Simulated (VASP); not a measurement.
# Ni (Pm-3n) in VASP: further runs

Runs on Ni. Level: revPBE. Tasks: single point, relaxation of cell and atoms.

All numbers are computed with VASP 6.6.1; they aren't measurements. Logs are shortened: lines on timing, memory, paths and dates and some standing lists are left out, and cuts for length are marked.

## Step 1: The cell of the first run

Symmetry: Pm-3n, No. 223, cubic system. The conventional cell has a = 4.493 Å, b = 4.493 Å, c = 4.493 Å, α = 90.00°, β = 90.00°, γ = 90.00°. Ni (site symmetry m-3) has 12 Ni at 2.51 Å within 3.3 Å. Within 3.0 Å of Ni (site symmetry -4m2) lie 14 Ni at 2.25 to 2.75 Å.

## Step 2: Single point, revPBE

INCAR reads:

```
SYSTEM = Ni
ALGO = Normal
EDIFF = 1E-7
ENCUT = 520
GGA = RE
ISIF = 2
ISMEAR = -1
LASPH = .True.
LCHARG = .False.
LREAL = .False.
LWAVE = .False.
NBANDS = 50
NELM = 100
PREC = Accurate
SIGMA = 0.1
```

KPOINTS reads:

```
k-points
0
Gamma
  6 6 6
  0 0 0
```

POSCAR reads:

```
Ni
1.0
    4.4930064409      0.0000000000      0.0000000000
    0.0000000000      4.4930064409      0.0000000000
    0.0000000000      0.0000000000      4.4930064409
Ni
8
Direct
    1.0000000000      0.0000000000      1.0000000000
    0.5000000000      0.5000000000      0.5000000000
    0.2500000000      1.0000000000      0.5000000000
    0.7500000000      0.0000000000      0.5000000000
    0.5000000000      0.2500000000      0.0000000000
    0.5000000000      0.7500000000      0.0000000000
    0.0000000000      0.5000000000      0.2500000000
    0.0000000000      0.5000000000      0.7500000000
```

Potentials or basis: VASP PAW PBE potentials, release 64 (Ni).

Run with:

```
$ cat potpaw_PBE.64/Ni/POTCAR > POTCAR
$ mpirun -np 1 vasp_std > vasp.out
```

OUTCAR:

```text
SYSTEM = Ni
   EDIFF = 1E-7
   ENCUT = 520
   GGA = RE
   ISIF = 2
   ISMEAR = -1
   LASPH = .True.
   LREAL = .False.
   NELM = 100
   PREC = Accurate

 ion  position               nearest neighbor table
   1  0.000  0.000  0.000-   3 2.51   4 2.51   5 2.51   6 2.51   7 2.51   8 2.51   3 2.51   4 2.51
                             7 2.51   8 2.51   5 2.51   6 2.51
   2  0.500  0.500  0.500-   3 2.51   4 2.51   5 2.51   6 2.51   7 2.51   8 2.51   5 2.51   6 2.51
                             3 2.51   4 2.51   7 2.51   8 2.51
   3  0.250  0.000  0.500-   4 2.25   4 2.25   1 2.51   1 2.51   2 2.51   2 2.51   8 2.75   5 2.75
                             5 2.75   6 2.75   6 2.75   7 2.75   8 2.75   7 2.75
   4  0.750  0.000  0.500-   3 2.25   3 2.25   1 2.51   1 2.51   2 2.51   2 2.51   8 2.75   5 2.75
                             5 2.75   6 2.75   6 2.75   7 2.75   8 2.75   7 2.75
   5  0.500  0.250  0.000-   6 2.25   6 2.25   1 2.51   2 2.51   2 2.51   1 2.51   8 2.75   4 2.75
                             3 2.75   4 2.75   3 2.75   7 2.75   7 2.75   8 2.75
   6  0.500  0.750  0.000-   5 2.25   5 2.25   1 2.51   2 2.51   2 2.51   1 2.51   8 2.75   4 2.75
                             3 2.75   4 2.75   3 2.75   7 2.75   7 2.75   8 2.75
   7  0.000  0.500  0.250-   8 2.25   8 2.25   1 2.51   2 2.51   1 2.51   2 2.51   3 2.75   4 2.75
                             5 2.75   3 2.75   4 2.75   6 2.75   5 2.75   6 2.75
   8  0.000  0.500  0.750-   7 2.25   7 2.25   1 2.51   2 2.51   1 2.51   2 2.51   3 2.75   4 2.75
                             5 2.75   3 2.75   4 2.75   6 2.75   5 2.75   6 2.75

  LATTYP: Found a simple cubic cell.
 ALAT       =     4.4930064409

  Lattice vectors:

 A1 = (   4.4930064409,   0.0000000000,   0.0000000000)
 A2 = (   0.0000000000,   4.4930064409,   0.0000000000)
 A3 = (   0.0000000000,   0.0000000000,   4.4930064409)

Analysis of symmetry for initial positions (statically):
=====================================================================
 Subroutine PRICEL returns:
 Original cell was already a primitive cell.

 Routine SETGRP: Setting up the symmetry group for a
 simple cubic supercell.

 Subroutine GETGRP returns: Found 48 space group operations
 (whereof 24 operations were pure point group operations)
 out of a pool of 48 trial point group operations.

The static configuration has the point symmetry T_h .
 The point group associated with its full space group is O_h .

Analysis of symmetry for dynamics (positions and initial velocities):
=====================================================================
 Subroutine PRICEL returns:
 Original cell was already a primitive cell.

 Routine SETGRP: Setting up the symmetry group for a
 simple cubic supercell.

[... 121 lines left out ...]
   TEBEG  =    0.0;   TEEND  =   0.0 temperature during run
   PSTRESS=    0.0 pullay stress
   NELECT =      80.0000    total number of electrons
   NUPDOWN=      -1.0000    fix difference up-down
   EMIN   =  10.00;   EMAX   =-10.00  energy-range for DOS
   EFERMI =   0.00;   METHOD = LEGACY
   ISMEAR =    -1;   SIGMA  =   0.10  broadening in eV -4-tet -1-fermi 0-gaus
   EFERMI_NEDOS =   21; number of points for ismear=-14 and -15
   IALGO  =     38    algorithm
   IMIX   =      4    mixing-type and parameters
     AMIX     =   0.40;   BMIX     =  1.00
     AMIX_MAG =   1.60;   BMIX_MAG =  1.00
  volume/ion in A,a.u.               =      11.34        76.51
  Fermi-wavevector in a.u.,A,eV,Ry     =   1.570005  2.966880 33.537227  2.464917
  Thomas-Fermi vector in A             =   2.671803
   LORBIT       =      0    0 simple, 1 ext, 2 COOP (PROOUT), +10 PAW based schemes
   GGA     = RE    functional components
   LHFCALC =     F    Hartree Fock is set to
   AEXX    =    0.0000 exact exchange contribution
   IVDW    =     0    specifies the selected vdW correction
   LEPSILON=     F    determine dielectric tensor
   LRPA    =     F    only Hartree local field effects (RPA)
 non-spin polarized calculation
  energy-cutoff  :      520.00
  volume of cell :       90.70
 maximum number of plane-waves:      2469
 NGX is ok and might be reduce to    36

 number of electron      79.9999950 magnetization

 Free energy of the ion-electron system (eV)
  ---------------------------------------------------
  ext. energy  EPLUGINS =         0.00000000
  ---------------------------------------------------
  free energy    TOTEN  =       -39.52088586 eV

  energy without entropy =      -38.83316261  energy(sigma->0) =      -39.17702423

 E-fermi :   8.7723     XC(G=0): -12.9066

 val. band max:        8.7709165287   @ k =   0.0000   0.0000   0.0000
 cond. band min:       8.7754796003   @ k =   0.1667   0.0000   0.0000
 fundamental gap:      0.0045630716
 Fermi energy:         8.7722958444

 k-point     1 :       0.0000    0.0000    0.0000
  band No.  band energies     occupation
      1       0.1828      2.00000
      2       4.4374      2.00000
      3       4.4374      2.00000
      4       5.0289      2.00000
      5       5.5057      2.00000
      6       5.5057      2.00000
[... 1049 lines left out ...]
     49      22.9312      0.00000
     50      22.9360      0.00000

------------------------ aborting loop because EDIFF is reached ----------------------------------------

  FORCE on cell =-STRESS in cart. coord.  units (eV):
  Direction    XX          YY          ZZ          XY          YZ          ZX
  --------------------------------------------------------------------------------------
  -------------------------------------------------------------------------------------
  Total        0.0574635      0.0574635      0.0574635     -0.0000000     -0.0000000     -0.0000000
  in kB        1.0150599      1.0150599      1.0150599     -0.0000000     -0.0000000     -0.0000000
  external PRESSURE =       1.0150599 kB  Pullay stress =       0.0000000 kB

 VOLUME and BASIS-vectors are now :
 -----------------------------------------------------------------------------
  energy-cutoff  :      520.00
  volume of cell :       90.70
      direct lattice vectors                 reciprocal lattice vectors
     4.493006441  0.000000000  0.000000000     0.222568121  0.000000000  0.000000000
     0.000000000  4.493006441  0.000000000     0.000000000  0.222568121  0.000000000
     0.000000000  0.000000000  4.493006441     0.000000000  0.000000000  0.222568121

 POSITION                                       TOTAL-FORCE (eV/Angst)
 -----------------------------------------------------------------------------------
      0.00000      0.00000      0.00000         0.000000     -0.000000      0.000000
      2.24650      2.24650      2.24650         0.000000     -0.000000      0.000000
      1.12325      0.00000      2.24650         0.000000     -0.000000      0.000000
      3.36975      0.00000      2.24650        -0.000000      0.000000     -0.000000
      2.24650      1.12325      0.00000         0.000000     -0.000000     -0.000000
      2.24650      3.36975      0.00000         0.000000     -0.000000      0.000000
      0.00000      2.24650      1.12325         0.000000      0.000000      0.000000
      0.00000      2.24650      3.36975        -0.000000      0.000000     -0.000000
 -----------------------------------------------------------------------------------
    total drift:                                0.000000      0.000000     -0.000000

  FREE ENERGIE OF THE ION-ELECTRON SYSTEM (eV)
  ---------------------------------------------------
  free  energy   TOTEN  =       -39.5208858605 eV

  energy  without entropy=      -38.8331626094  energy(sigma->0) =      -39.17702423
```

Run time: 2 min. Hardware: 1 thread of Intel Xeon 8481C, shared host; peak memory 0.23 GiB.

What came out:

* Free energy: -39.5209 eV
* Pressure: 0.1 GPa
* Band gap on the k mesh: zero (bands 40 and 41 overlap by 0.13 eV)

Caveat: the PAW data sets were made with another functional, which shifts forces and pressure a little; the run has no spin polarisation.

## Step 3: Single point, revPBE

INCAR reads:

```
SYSTEM = Ni
PREC = Accurate ; ENCUT = 520
EDIFF = 1E-6 ; ISMEAR = -1
SIGMA = 0.1 ; LREAL = .False.
LASPH = .True. ; NELM = 60
ALGO = Normal ; ISIF = 2
LWAVE = .False. ; LCHARG = .True.
GGA = RE ; LELF = .True.
LVHAR = .True. ; NBANDS = 50
```

KPOINTS reads:

```
Automatic mesh
0
Gamma
  8 8 8
  0 0 0
```

POSCAR is that of step 2.

Potentials or basis: VASP PAW PBE potentials, release 64 (Ni).

Run with:

```
$ cat potpaw_PBE.64/Ni/POTCAR > POTCAR
$ mpirun -np 1 vasp_std > vasp.out
```

OUTCAR:

```text
SYSTEM = Ni
   PREC = Accurate
   ENCUT = 520
   EDIFF = 1E-6
   ISMEAR = -1
   LREAL = .False.
   LASPH = .True.
   NELM = 60
   ISIF = 2
   GGA = RE

 ion  position               nearest neighbor table
   1  0.000  0.000  0.000-   3 2.51   4 2.51   5 2.51   6 2.51   7 2.51   8 2.51   3 2.51   4 2.51
                             7 2.51   8 2.51   5 2.51   6 2.51
   2  0.500  0.500  0.500-   3 2.51   4 2.51   5 2.51   6 2.51   7 2.51   8 2.51   5 2.51   6 2.51
                             3 2.51   4 2.51   7 2.51   8 2.51
   3  0.250  0.000  0.500-   4 2.25   4 2.25   1 2.51   1 2.51   2 2.51   2 2.51   8 2.75   5 2.75
                             5 2.75   6 2.75   6 2.75   7 2.75   8 2.75   7 2.75
   4  0.750  0.000  0.500-   3 2.25   3 2.25   1 2.51   1 2.51   2 2.51   2 2.51   8 2.75   5 2.75
                             5 2.75   6 2.75   6 2.75   7 2.75   8 2.75   7 2.75
   5  0.500  0.250  0.000-   6 2.25   6 2.25   1 2.51   2 2.51   2 2.51   1 2.51   8 2.75   4 2.75
                             3 2.75   4 2.75   3 2.75   7 2.75   7 2.75   8 2.75
   6  0.500  0.750  0.000-   5 2.25   5 2.25   1 2.51   2 2.51   2 2.51   1 2.51   8 2.75   4 2.75
                             3 2.75   4 2.75   3 2.75   7 2.75   7 2.75   8 2.75
   7  0.000  0.500  0.250-   8 2.25   8 2.25   1 2.51   2 2.51   1 2.51   2 2.51   3 2.75   4 2.75
                             5 2.75   3 2.75   4 2.75   6 2.75   5 2.75   6 2.75
[... 1478 lines left out ...]

 [... further k-points ...]

------------------------ aborting loop because EDIFF is reached ----------------------------------------

  FORCE on cell =-STRESS in cart. coord.  units (eV):
  Direction    XX          YY          ZZ          XY          YZ          ZX
  --------------------------------------------------------------------------------------
  -------------------------------------------------------------------------------------
  Total        0.0649955      0.0649955      0.0649955     -0.0000000      0.0000000      0.0000000
  in kB        1.1481082      1.1481082      1.1481082     -0.0000000      0.0000000      0.0000000
  external PRESSURE =       1.1481082 kB  Pullay stress =       0.0000000 kB

 VOLUME and BASIS-vectors are now :
 -----------------------------------------------------------------------------
  energy-cutoff  :      520.00
  volume of cell :       90.70
      direct lattice vectors                 reciprocal lattice vectors
     4.493006441  0.000000000  0.000000000     0.222568121  0.000000000  0.000000000
     0.000000000  4.493006441  0.000000000     0.000000000  0.222568121  0.000000000
     0.000000000  0.000000000  4.493006441     0.000000000  0.000000000  0.222568121

 POSITION                                       TOTAL-FORCE (eV/Angst)
 -----------------------------------------------------------------------------------
      0.00000      0.00000      0.00000        -0.000000      0.000000      0.000000
      2.24650      2.24650      2.24650        -0.000000      0.000000      0.000000
      1.12325      0.00000      2.24650         0.000000     -0.000000      0.000000
      3.36975      0.00000      2.24650        -0.000000     -0.000000     -0.000000
      2.24650      1.12325      0.00000        -0.000000      0.000000     -0.000000
      2.24650      3.36975      0.00000         0.000000     -0.000000      0.000000
      0.00000      2.24650      1.12325        -0.000000      0.000000      0.000000
      0.00000      2.24650      3.36975         0.000000      0.000000     -0.000000
 -----------------------------------------------------------------------------------
    total drift:                                0.000000      0.000000     -0.000000

  FREE ENERGIE OF THE ION-ELECTRON SYSTEM (eV)
  ---------------------------------------------------
  free  energy   TOTEN  =       -39.5116515557 eV

  energy  without entropy=      -38.8235729787  energy(sigma->0) =      -39.16761227
```

OSZICAR:

```text
N       E                     dE             d eps       ncg     rms          rms(c)
DAV:   1     0.609915427629E+03    0.60992E+03   -0.34940E+04  3516   0.230E+03
DAV:   2     0.700423934199E+01   -0.60291E+03   -0.58045E+03  3500   0.433E+02
DAV:   3    -0.454177135963E+02   -0.52422E+02   -0.46519E+02  3542   0.163E+02
DAV:   4    -0.465984631541E+02   -0.11807E+01   -0.11698E+01  3746   0.276E+01
DAV:   5    -0.466262791816E+02   -0.27816E-01   -0.27812E-01  5028   0.296E+00    0.255E+01
DAV:   6    -0.420355783251E+02    0.45907E+01   -0.71563E+01  3594   0.910E+01    0.179E+01
DAV:   7    -0.434297317470E+02   -0.13942E+01   -0.17523E+01  3740   0.898E+01    0.297E+01
DAV:   8    -0.395278987636E+02    0.39018E+01   -0.11075E+01  3622   0.556E+01    0.462E+00
DAV:   9    -0.395571886339E+02   -0.29290E-01   -0.12888E+00  3598   0.117E+01    0.222E+00
DAV:  10    -0.395123885343E+02    0.44800E-01   -0.17927E-01  3628   0.462E+00    0.626E-01
DAV:  11    -0.395117198013E+02    0.66873E-03   -0.85256E-03  3838   0.148E+00    0.211E-01
DAV:  12    -0.395116456017E+02    0.74200E-04   -0.12688E-03  3718   0.359E-01    0.630E-02
DAV:  13    -0.395116505556E+02   -0.49538E-05   -0.22049E-04  4372   0.124E-01    0.184E-02
DAV:  14    -0.395116535547E+02   -0.29992E-05   -0.18527E-05  3732   0.366E-02    0.128E-02
DAV:  15    -0.395116524006E+02    0.11542E-05   -0.18434E-06  1860   0.215E-02    0.295E-03
DAV:  16    -0.395116515557E+02    0.84491E-06   -0.54544E-07  1820   0.650E-03
   1 F= -.39511652E+02 E0= -.39167612E+02  d E =-.688079E+00
```

stdout:

```text
POSCAR found type information on POSCAR Ni
 POSCAR found :  1 types and       8 ions
 scaLAPACK will be used
 -----------------------------------------------------------------------------
|                                                                             |
|                                                                             |
|     You enforced a specific xc type in the INCAR file but a different       |
|     I HOPE YOU KNOW WHAT YOU ARE DOING!                                     |
|                                                                             |
 -----------------------------------------------------------------------------

 LDA part: xc-table for (Slater+PW92), standard interpolation
 POSCAR, INCAR and KPOINTS ok, starting setup
 FFT: planning ... GRIDC
 FFT: planning ... GRID_SOFT
 FFT: planning ... GRID
 WAVECAR not read
 entering main loop
```

It took 2.9 min on 1 thread of Intel Xeon 8481C, shared host; peak memory 0.26 GiB.

What came out:

```yaml
Free_energy: -39.5117 eV
Pressure: 0.1 GPa
Band_gap_on_the_k_mesh: zero (bands 40 and 41 overlap by 0.16 eV)
```

Caveat: the PAW data sets were made with another functional, which shifts forces and pressure a little; the run has no spin polarisation. Spin polarisation is off, so any magnetic state and its effect on volume and gap are missing.

(Continued in part 2 of 2.)
